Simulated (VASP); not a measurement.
# Zn5CdO6 (P-3m1) in VASP: single point with PBEsol

Aim: the single point of Zn5CdO6 with PBEsol.

Program: VASP 6.6.1. These are calculated values, not measurements. Logs are shortened: lines on timing, memory, paths and dates and some standing lists are left out, and cuts for length are marked.

## Step 1: The cell of the first run

The structure is trigonal, space group P-3m1 (No. 164). The conventional cell has a = 3.107 Å, b = 3.107 Å, c = 15.327 Å, α = 90.00°, β = 90.00°, γ = 120.00°. Within 2.9 Å of Zn (site symmetry -3m) lie 6 O at 2.18 Å. Zn (site symmetry 3m) has 6 O at 2.18 Å within 2.9 Å. Within 2.9 Å of Zn (site symmetry 3m) lie 6 O at 2.16 to 2.18 Å. Cd (site symmetry -3m) has 6 O at 2.35 Å and 6 Cd at 3.11 Å and 6 Zn at 3.26 Å within 3.3 Å. Within 2.9 Å of O (site symmetry 3m) lie 6 Zn at 2.18 Å. Within 2.9 Å of O (site symmetry 3m) lie 6 Zn at 2.18 Å. O (site symmetry 3m) has 3 Zn at 2.16 Å and 3 Cd at 2.35 Å within 2.9 Å.

## Step 2: Single point, PBEsol

Contents of POSCAR:

```
Zn5CdO6
1.0
    3.1066019011      0.0000000000      0.0000000000
   -1.5533009506      2.6903961658      0.0000000000
    0.0000000000      0.0000000000     15.3265050346
Zn Cd O
5 1 6
Direct
    0.0000000000      0.0000000000      0.0000000000
    0.3333333333      0.6666666667      0.8387592320
    0.6666666667      0.3333333333      0.6773962450
    0.3333333333      0.6666666667      0.3226037550
    0.6666666667      0.3333333333      0.1612407680
    0.0000000000      0.0000000000      0.5000000000
    0.6666666667      0.3333333333      0.9194125396
    0.0000000000      0.0000000000      0.7582698972
    0.3333333333      0.6666666667      0.5988401052
    0.6666666667      0.3333333333      0.4011598948
    0.0000000000      0.0000000000      0.2417301028
    0.3333333333      0.6666666667      0.0805874604
```

Contents of INCAR.step1:

```
SYSTEM = Zn5CdO6
PREC     = Accurate       ! precision mode
ENCUT    = 520            ! plane-wave cutoff, eV
EDIFF    = 1E-7           ! SCF threshold, eV
ISMEAR   = 0              ! smearing method
SIGMA    = 0.02           ! smearing width, eV
LREAL    = .FALSE.        ! projectors in reciprocal space
LASPH    = .TRUE.         ! aspherical terms in the spheres
NELM     = 80             ! most SCF steps
ALGO     = Normal         ! electronic algorithm
ISIF     = 2              ! what is computed and relaxed
LWAVE    = .FALSE.        ! write WAVECAR
LCHARG   = .TRUE.         ! write CHGCAR
GGA      = PS             ! functional
NBANDS   = 66             ! bands
KPAR     = 4
```

Contents of KPOINTS.step1:

```
Automatic mesh
0
G
  12 12 4
  0 0 0
```

Contents of INCAR.step2:

```
SYSTEM = Zn5CdO6
PREC     = Accurate       ! precision mode
ENCUT    = 520            ! plane-wave cutoff, eV
EDIFF    = 1E-7           ! SCF threshold, eV
ISMEAR   = -5             ! smearing method
SIGMA    = 0.02           ! smearing width, eV
LREAL    = .FALSE.        ! projectors in reciprocal space
LASPH    = .TRUE.         ! aspherical terms in the spheres
NELM     = 80             ! most SCF steps
ALGO     = Normal         ! electronic algorithm
ISIF     = 2              ! what is computed and relaxed
LWAVE    = .FALSE.        ! write WAVECAR
LCHARG   = .FALSE.        ! write CHGCAR
GGA      = PS             ! functional
LORBIT   = 10             ! projections on sites
NEDOS    = 1001           ! points of the DOS
ICHARG   = 11             ! starting density
KPAR     = 4
```

Contents of KPOINTS.step2:

```
Automatic mesh
0
G
  18 18 6
  0 0 0
```

Potentials or basis: VASP PAW PBE potentials, release 64 (Zn, Cd, O).

On the command line:

```sh
$ cat potpaw_PBE.64/Zn/POTCAR potpaw_PBE.64/Cd/POTCAR potpaw_PBE.64/O/POTCAR > POTCAR
$ cp INCAR.step1 INCAR
$ cp KPOINTS.step1 KPOINTS
$ mpirun -np 4 vasp_std > vasp.out
$ cp INCAR.step2 INCAR
$ cp KPOINTS.step2 KPOINTS
$ mpirun -np 4 vasp_std > vasp.out
```

OUTCAR:

```text
SYSTEM = Zn5CdO6
   PREC = Accurate
   ENCUT = 520
   EDIFF = 1E-7
   ISMEAR = -5
   LREAL = .FALSE.
   LASPH = .TRUE.
   NELM = 80
   ISIF = 2
   GGA = PS
   LORBIT = 10
   ICHARG = 11

 ion  position               nearest neighbor table
   1  0.000  0.000  0.000-   7 2.18  12 2.18   7 2.18  12 2.18   7 2.18  12 2.18
   2  0.333  0.667  0.839-   8 2.18   8 2.18   8 2.18   7 2.18   7 2.18   7 2.18
   3  0.667  0.333  0.677-   9 2.16   9 2.16   9 2.16   8 2.18   8 2.18   8 2.18   6 3.26   6 3.26
                             6 3.26
   4  0.333  0.667  0.323-  10 2.16  10 2.16  10 2.16  11 2.18  11 2.18  11 2.18   6 3.26   6 3.26
                             6 3.26
   5  0.667  0.333  0.161-  11 2.18  11 2.18  11 2.18  12 2.18  12 2.18  12 2.18
   6  0.000  0.000  0.500-   9 2.35  10 2.35  10 2.35   9 2.35  10 2.35   9 2.35   3 3.26   4 3.26
                             4 3.26   3 3.26   3 3.26   4 3.26
   7  0.667  0.333  0.919-   1 2.18   1 2.18   1 2.18   2 2.18   2 2.18   2 2.18
   8  0.000  0.000  0.758-   2 2.18   2 2.18   2 2.18   3 2.18   3 2.18   3 2.18
   9  0.333  0.667  0.599-   3 2.16   3 2.16   3 2.16   6 2.35   6 2.35   6 2.35
  10  0.667  0.333  0.401-   4 2.16   4 2.16   4 2.16   6 2.35   6 2.35   6 2.35
  11  0.000  0.000  0.242-   5 2.18   5 2.18   5 2.18   4 2.18   4 2.18   4 2.18
  12  0.333  0.667  0.081-   1 2.18   1 2.18   1 2.18   5 2.18   5 2.18   5 2.18

  LATTYP: Found a hexagonal cell.
 ALAT       =     3.1066019011
 C/A-ratio  =     4.9335272180

  Lattice vectors:

 A1 = (   3.1066019011,   0.0000000000,   0.0000000000)
 A2 = (  -1.5533009506,   2.6903961658,   0.0000000000)
 A3 = (   0.0000000000,   0.0000000000,  15.3265050346)

Analysis of symmetry for initial positions (statically):
=====================================================================
 Subroutine PRICEL returns:
 Original cell was already a primitive cell.

 Routine SETGRP: Setting up the symmetry group for a
 hexagonal supercell.

 Subroutine GETGRP returns: Found 12 space group operations
 (whereof 12 operations were pure point group operations)
 out of a pool of 24 trial point group operations.

The static configuration has the point symmetry D_3d.

Analysis of symmetry for dynamics (positions and initial velocities):
=====================================================================
 Subroutine PRICEL returns:
 Original cell was already a primitive cell.

 Routine SETGRP: Setting up the symmetry group for a
 hexagonal supercell.

 Subroutine GETGRP returns: Found 12 space group operations
 (whereof 12 operations were pure point group operations)
 out of a pool of 24 trial point group operations.

The dynamic configuration has the point symmetry D_3d.

 Subroutine INISYM returns: Found 12 space group operations
 (whereof 12 operations are pure point group operations),
 and found     1 'primitive' translations

----------------------------------------------------------------------------------------

                                     Primitive cell

  volume of cell :     128.0988

  direct lattice vectors                    reciprocal lattice vectors
     3.106601901  0.000000000  0.000000000     0.321895123  0.185846236  0.000000000
    -1.553300951  2.690396166  0.000000000     0.000000000  0.371692471  0.000000000
     0.000000000  0.000000000 15.326505035     0.000000000  0.000000000  0.065246447

  length of vectors
     3.106601901  3.106601901 15.326505035     0.371692471  0.371692471  0.065246447

  position of ions in fractional coordinates (direct lattice)
     0.000000000  0.000000000  0.000000000
     0.333333333  0.666666667  0.838759232
     0.666666667  0.333333333  0.677396245
     0.333333333  0.666666667  0.322603755
     0.666666667  0.333333333  0.161240768
     0.000000000  0.000000000  0.500000000
     0.666666667  0.333333333  0.919412540
     0.000000000  0.000000000  0.758269897
     0.333333333  0.666666667  0.598840105
     0.666666667  0.333333333  0.401159895
     0.000000000  0.000000000  0.241730103
     0.333333333  0.666666667  0.080587460

  ion indices of the primitive-cell ions
   primitive index   ion index
                 1           1
                 2           2
                 3           3
                 4           4
                 5           5
                 6           6
                 7           7
[... 38 lines left out ...]
  0.111111  0.000000  0.000000      6.000000
  0.166667  0.000000  0.000000      6.000000
  0.222222 -0.000000  0.000000      6.000000
  0.277778  0.000000  0.000000      6.000000
[... 16 lines left out ...]
  0.333333  0.111111  0.000000     12.000000
  0.388889  0.111111  0.000000     12.000000
 [... further k-points ...]
   k-points           NKPTS =    202   k-points in BZ     NKDIM =    202   number of bands    NBANDS=     64
   number of dos      NEDOS =   1001   number of ions     NIONS =     12
   total plane-waves  NPLWV =  69120
   dimension x,y,z NGX =    24 NGY =   24 NGZ =  120
   dimension x,y,z NGXF=    48 NGYF=   48 NGZF=  240
   ions per type =               5   1   6
   NGX,Y,Z   is equivalent  to a cutoff of  12.84, 12.84, 13.02 a.u.
   NGXF,Y,Z  is equivalent  to a cutoff of  25.69, 25.69, 26.03 a.u.
 SYSTEM =  Zn5CdO6
   PREC   = accura    normal or accurate (medium, high low for compatibility)
   ISTART =      0    job   : 0-new  1-cont  2-samecut
   ICHARG =     11    charge: 1-file 2-atom 10-const
   ISPIN  =      1    spin polarized calculation?
   LNONCOLLINEAR =      F non collinear calculations
   LSORBIT =      F    spin-orbit coupling
   LASPH  =      T    aspherical Exc in radial PAW
   ENCUT  =  520.0 eV  38.22 Ry    6.18 a.u.   5.78  5.78 28.50*2*pi/ulx,y,z
   NELM   =     80;   NELMIN=  2; NELMDL=  0     # of ELM steps
   EDIFF  = 0.1E-06   stopping-criterion for ELM
   LREAL  =      F    real-space projection
   EDIFFG = 0.1E-05   stopping-criterion for IOM
   NSW    =      0    number of steps for IOM
   IBRION =     -1    ionic relax: 0-MD 1-quasi-New 2-CG
   NFREE  =      0    steps in history (QN), initial steepest desc. (CG)
   ISIF   =      2    stress and relaxation
   ISYM   =      2    0-nonsym 1-usesym 2-fastsym
   POTIM  = 0.5000    time-step for ionic-motion
   TEBEG  =    0.0;   TEEND  =   0.0 temperature during run
   PSTRESS=    0.0 pullay stress
   NELECT =     108.0000    total number of electrons
   NUPDOWN=      -1.0000    fix difference up-down
   EMIN   =  10.00;   EMAX   =-10.00  energy-range for DOS
   EFERMI =   0.00;   METHOD = LEGACY
   ISMEAR =    -5;   SIGMA  =   0.02  broadening in eV -4-tet -1-fermi 0-gaus
   EFERMI_NEDOS =   21; number of points for ismear=-14 and -15
   IALGO  =     38    algorithm
   IMIX   =      4    mixing-type and parameters
     AMIX     =   0.40;   BMIX     =  1.00
     AMIX_MAG =   1.60;   BMIX_MAG =  1.00
  volume/ion in A,a.u.               =      10.67        72.04
  Fermi-wavevector in a.u.,A,eV,Ry     =   1.546564  2.922581 32.543213  2.391859
  Thomas-Fermi vector in A             =   2.651782
   LORBIT       =     10    0 simple, 1 ext, 2 COOP (PROOUT), +10 PAW based schemes
   GGA     = PS    functional components
   LHFCALC =     F    Hartree Fock is set to
   AEXX    =    0.0000 exact exchange contribution
   IVDW    =     0    specifies the selected vdW correction
   LEPSILON=     F    determine dielectric tensor
   LRPA    =     F    only Hartree local field effects (RPA)
 non-spin polarized calculation
 Fermi weights with tetrahedron method with Bloechl corrections
  energy-cutoff  :      520.00
  volume of cell :      128.10
 maximum number of plane-waves:      3472

 number of electron     107.9999996 magnetization

 Free energy of the ion-electron system (eV)
  ---------------------------------------------------
  ext. energy  EPLUGINS =         0.00000000
  ---------------------------------------------------
  free energy    TOTEN  =       -55.61031509 eV

  energy without entropy =      -55.61031509  energy(sigma->0) =      -55.61031509

 E-fermi :   2.1450     XC(G=0): -12.2452

 val. band max:        2.1300895140   @ k =   0.5000   0.0000   0.0000
 cond. band min:       2.3860807180   @ k =   0.0000   0.0000   0.0000
 fundamental gap:      0.2559912041
 Fermi energy:         2.1449581966

 k-point     1 :       0.0000    0.0000    0.0000
  band No.  band energies     occupation
      1     -15.8966      2.00000
      2     -15.6799      2.00000
      3     -15.5772      2.00000
      4     -15.0987      2.00000
      5     -14.9478      2.00000
      6     -14.6562      2.00000
[... 1597 lines left out ...]
     63      10.5730      0.00000
     64      11.3727      0.00000

 [... further k-points ...]

------------------------ aborting loop because EDIFF is reached ----------------------------------------

  FORCE on cell =-STRESS in cart. coord.  units (eV):
  Direction    XX          YY          ZZ          XY          YZ          ZX
  --------------------------------------------------------------------------------------
  -------------------------------------------------------------------------------------
  Total       -5.1117611     -5.1117611     -5.0765032      0.0000000      0.0000000      0.0000000
  in kB      -63.9346304    -63.9346304    -63.4936473      0.0000000      0.0000000      0.0000000
  external PRESSURE =     -63.7876360 kB  Pullay stress =       0.0000000 kB

 VOLUME and BASIS-vectors are now :
 -----------------------------------------------------------------------------
  energy-cutoff  :      520.00
  volume of cell :      128.10
      direct lattice vectors                 reciprocal lattice vectors
     3.106601901  0.000000000  0.000000000     0.321895123  0.185846236  0.000000000
    -1.553300951  2.690396166  0.000000000     0.000000000  0.371692471  0.000000000
     0.000000000  0.000000000 15.326505035     0.000000000  0.000000000  0.065246447

 POSITION                                       TOTAL-FORCE (eV/Angst)
 -----------------------------------------------------------------------------------
      0.00000      0.00000      0.00000        -0.000000      0.000000     -0.000000
     -0.00000      1.79360     12.85525        -0.000000     -0.000000      0.000003
      1.55330      0.89680     10.38212         0.000000      0.000000     -0.003770
     -0.00000      1.79360      4.94439        -0.000000      0.000000      0.003770
      1.55330      0.89680      2.47126         0.000000      0.000000     -0.000003
      0.00000      0.00000      7.66325        -0.000000      0.000000     -0.000000
      1.55330      0.89680     14.09138        -0.000000     -0.000000      0.001816
      0.00000      0.00000     11.62163        -0.000000     -0.000000      0.003020
     -0.00000      1.79360      9.17813        -0.000000     -0.000000      0.059684
      1.55330      0.89680      6.14838         0.000000      0.000000     -0.059684
      0.00000      0.00000      3.70488        -0.000000      0.000000     -0.003020
     -0.00000      1.79360      1.23512         0.000000      0.000000     -0.001816
 -----------------------------------------------------------------------------------
    total drift:                                0.000000      0.000000      0.000000

  FREE ENERGIE OF THE ION-ELECTRON SYSTEM (eV)
  ---------------------------------------------------
  free  energy   TOTEN  =       -55.6103150904 eV

  energy  without entropy=      -55.6103150904  energy(sigma->0) =      -55.61031509

 total charge

# of ion       s       p       d       tot
------------------------------------------
    1        0.398   0.368   9.892  10.657
    2        0.398   0.368   9.892  10.657
    3        0.401   0.372   9.891  10.664
    4        0.401   0.372   9.891  10.664
    5        0.398   0.368   9.892  10.657
    6        0.349   0.278   9.647  10.274
    7        1.559   3.379   0.000   4.938
    8        1.559   3.379   0.000   4.938
    9        1.566   3.363   0.000   4.929
   10        1.566   3.363   0.000   4.929
   11        1.559   3.379   0.000   4.938
   12        1.559   3.379   0.000   4.938
--------------------------------------------------
tot         11.711  22.367  59.105  93.183
```

Run time: 17 min. Hardware: 4 MPI ranks of Oxide Virtual Turin-like, shared host; peak memory 1.1 GiB.

Results:

```yaml
Valence_electrons_inside_the_program's_atomic_spheres: Zn 10.66; Cd 10.27; O 4.94, 4.93 (each value once)
```

Caveat: the PAW data sets were made with another functional, which shifts forces and pressure a little.
